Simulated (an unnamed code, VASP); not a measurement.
Two plane-wave programs on WAu

```
W Au
1.0
     0.00000    2.59537    2.59537
     2.59537    0.00000    2.59537
     2.59537    2.59537    0.00000
W Au
1 1
Direct
  0.00000 0.00000 0.00000
  0.50000 0.50000 0.50000
```

Alike in both runs: task relaxation of cell and atoms; functional PBE; k mesh 6 × 6 × 6; occupations gaussian, width 0.1 eV; no spin polarisation.

|  | VASP | unnamed code |
| --- | --- | --- |
| version | VASP 6.6.1 | unnamed code |
| potentials or method | VASP PAW PBE potentials, release 64 (W_sv, Au) | scalar-relativistic, plane waves, PAW |
| plane-wave cutoff (eV) | 600 | 420 |
| valence electrons in the cell | 25 | 33 |

The unnamed code gave:

* gap on the k mesh at the Fermi level, each at its own relaxed structure (eV): none
* relaxed volume (Å³/atom): 19.24
* relaxed length of the cell vector where the two differ most in proportion (Å): 3.789

Estimate VASP's values.

gap on the k mesh at the Fermi level, each at its own relaxed structure (eV): none; relaxed volume (Å³/atom): 19.27; relaxed length of the cell vector where the two differ most in proportion (Å): 3.791.

A gap of «none» marks a metal or a gap that the smearing closes. VASP's potentials hold 25 valence electrons a cell and the unnamed code's 33, so a difference there can come from the potentials and not from the codes.

Neither program's run includes spin-orbit coupling.

Cost of the runs:

- unnamed code: 4.6 s of wall time on 1 thread of an Arm Neoverse V2, started by `dft run input.yaml --threads 1 --pin off --max-ram 2560MiB --backend cpu --events-out ev --progress --plain --runs-dir out`.

Each time is that of a single run on a shared host, so it is rough. The unnamed code's time covers its whole relaxation, of 5 steps. The unnamed code was a development build.
